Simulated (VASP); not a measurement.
Set up this calculation in VASP 6.6.1, as the native input.

```
Task                   : single point
Functional             : LDA
Potentials or basis    : VASP PAW LDA potentials, release 64 (Te, Mo_sv)
Cutoff                 : 500 eV
k mesh                 : 9 × 9 × 2
Occupations            : gaussian, width 0.05 eV
Spin                   : no spin polarisation
Dipole correction      : no
Further INCAR settings : ALGO = Normal; EDIFF = 1e-06; NBANDS = 20
```

The structure of Te2Mo lies in POSCAR:

```
Te2Mo
1.0
    3.4666382429      0.0000000000      0.0000000000
   -1.7333191214      3.0021967841      0.0000000000
    0.0000000000      0.0000000000     17.0829000000
Te Mo
2 1
Direct
    0.3333333333      0.6666666667      0.8975436080
    0.3333333333      0.6666666667      0.1024563920
    0.0000000000      0.0000000000      0.0000000000
```

The input as run:

INCAR

```
SYSTEM = Te2Mo
ALGO     = Normal         ! electronic algorithm
EDIFF    = 1E-6           ! SCF threshold, eV
ENCUT    = 500            ! plane-wave cutoff, eV
GGA_COMPAT= .FALSE.      
ISIF     = 2              ! what is computed and relaxed
ISMEAR   = 0              ! smearing method
LASPH    = .TRUE.         ! aspherical terms in the spheres
LCHARG   = .FALSE.        ! write CHGCAR
LREAL    = .FALSE.        ! projectors in reciprocal space
LWAVE    = .FALSE.        ! write WAVECAR
NBANDS   = 20             ! bands
NELM     = 120            ! most SCF steps
PREC     = Accurate       ! precision mode
SIGMA    = 0.05           ! smearing width, eV
```

KPOINTS

```
k-points
0
G
  9 9 2
  0 0 0
```

Potentials or basis: VASP PAW LDA potentials, release 64 (Te, Mo_sv).

The run is started by

```console
$ cat potpaw_LDA.64/Te/POTCAR potpaw_LDA.64/Mo_sv/POTCAR > POTCAR
$ mpirun -np 1 vasp_std > vasp.out
```

Results of the run:

| Item | Value |
| --- | --- |
| Largest force | 0.756 eV/Å |
| Band gap on the k mesh | 1.18 eV |

Caveat: there is no dipole correction, which matters where the two faces differ; spin-orbit coupling is left out, which moves the levels of the heavy elements.

Run time: 3.9 min on 1 thread of Intel Xeon 8481C, with other jobs on the host, peak memory 0.28 GiB.
